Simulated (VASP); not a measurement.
Wanted: the native input for a VASP 6.6.1 run.

```yaml
Task: single point
Functional: PBE
Potentials_or_basis: VASP PAW PBE potentials, release 64 (Ti_sv)
Cutoff: 520 eV
k_mesh: 3 × 3 × 3
Occupations: methfessel-paxton, width 0.1 eV
Spin: no spin polarisation
Dipole_correction: no
Further_INCAR_settings: LREAL = Auto; ALGO = Normal; EDIFF = 1e-06; NBANDS = 240
```

The structure of Ti lies in POSCAR:

```
Ti
1.0
    8.8180724686      0.0000000867      0.0000000000
   -4.4090363094      7.6366747268      0.0000000000
    0.0000000000      0.0000000000      9.2970418644
Ti
36
Direct
    0.1111111111      0.2222222222      0.1250000000
    0.2222222222      0.1111111111      0.3750000000
    0.1111111111      0.2222222222      0.6250000000
    0.2222222222      0.1111111111      0.8750000000
    0.1111111111      0.5555555556      0.1250000000
    0.2222222222      0.4444444444      0.3750000000
    0.1111111111      0.5555555556      0.6250000000
    0.2222222222      0.4444444444      0.8750000000
    0.1111111111      0.8888888889      0.1250000000
    0.2222222222      0.7777777778      0.3750000000
    0.1111111111      0.8888888889      0.6250000000
    0.2222222222      0.7777777778      0.8750000000
    0.4444444444      0.2222222222      0.1250000000
    0.5555555556      0.1111111111      0.3750000000
    0.4444444444      0.2222222222      0.6250000000
    0.5555555556      0.1111111111      0.8750000000
    0.4444444444      0.5555555556      0.1250000000
    0.5555555556      0.4444444444      0.3750000000
    0.4444444444      0.5555555556      0.6250000000
    0.5555555556      0.4444444444      0.8750000000
    0.4444444444      0.8888888889      0.1250000000
    0.5555555556      0.7777777778      0.3750000000
    0.4444444444      0.8888888889      0.6250000000
    0.5555555556      0.7777777778      0.8750000000
    0.7777777778      0.2222222222      0.1250000000
    0.8888888889      0.1111111111      0.3750000000
    0.7777777778      0.2222222222      0.6250000000
    0.8888888889      0.1111111111      0.8750000000
    0.7777777778      0.5555555556      0.1250000000
    0.8888888889      0.4444444444      0.3750000000
    0.7777777778      0.5555555556      0.6250000000
    0.8888888889      0.4444444444      0.8750000000
    0.7777777778      0.8888888889      0.1250000000
    0.8888888889      0.7777777778      0.3750000000
    0.7777777778      0.8888888889      0.6250000000
    0.8888888889      0.7777777778      0.8750000000
```

These files were run (other wordings do the same):

INCAR

```
  PREC = Accurate
  ENCUT = 520
  EDIFF = 1E-6
  ISMEAR = 1
  SIGMA = 0.1
  LREAL = Auto
  LASPH = T
  NELM = 100
  ALGO = Normal
  ISIF = 2
  LWAVE = F
  LCHARG = F
  GGA = PE
  NBANDS = 240
  LUSENCCL = F
```

KPOINTS

```
Automatic mesh
0
Gamma
  3 3 3
```

Potentials or basis: VASP PAW PBE potentials, release 64 (Ti_sv).

Launch:

```sh
$ cat potpaw_PBE.64/Ti_sv/POTCAR > POTCAR
$ mpirun -np 1 vasp_std > vasp.out
```

Results of the run:

```
Pressure               : -0.3 GPa
Band gap on the k mesh : zero (bands 216 and 217 overlap by 0.10 eV)
```

Wall time 2.5 min on 1 × NVIDIA H100 80GB with 1 thread of AMD EPYC 7R13 Processor (Zen 3), with other jobs on the host, peak memory 1.9 GiB.
